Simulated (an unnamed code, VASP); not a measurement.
KRb2 in VASP and in the unnamed code

```
K Rb
1.0
     0.00000    5.31200    5.31200
     5.31200    0.00000    5.31200
     5.31200    5.31200    0.00000
K Rb
1 2
Direct
  0.00000 0.00000 0.00000
  0.75000 0.75000 0.75000
  0.25000 0.25000 0.25000
```

Change from the starting cell: species swapped into the SrCl2 type (Fm-3m, No. 225).

Alike in both runs: functional PBE; k mesh 4 × 4 × 4; occupations gaussian, width 0.1 eV; no spin polarisation.

The unnamed code relaxed the structure, and its values are those at the end. VASP's run is a single point on that final structure, the one shown.

```csv
,VASP,unnamed code
version,VASP 6.6.1,unnamed code
potentials or method,"VASP PAW PBE potentials, release 64 (K_sv, Rb_sv)","scalar-relativistic, plane waves, PAW"
plane-wave cutoff (eV),520,420
valence electrons in the cell,27,27
```

|  | VASP | unnamed code | unnamed code less VASP |
| --- | --- | --- | --- |
| gap on the k mesh at the Fermi level (eV) | none | none | - |
| pressure (GPa) | 0.0 | 0.0 | 0.00 |

A gap of «none» marks a metal or a gap that the smearing closes. With one functional, cell and mesh, what is left measures potentials, basis and numerics.

Run times:

|  | VASP | unnamed code |
| --- | --- | --- |
| wall time | not given | 22 s |
| run on | 1 core | 1 thread |
| processor | virtual AMD Turin | Intel Xeon Platinum 8175M (Skylake/Cascade Lake) |
| launch command | `mpirun -np 1 vasp_std > vasp.out` | `dft run input.yaml --threads 1 --pin off --max-ram 2560MiB --backend cpu --events-out ev --progress --plain --runs-dir out` |

Each time is that of a single run on a shared host, so it is rough. The unnamed code's time covers its whole relaxation, of 11 steps. The unnamed code was a development build. These times show the scale of the cost.
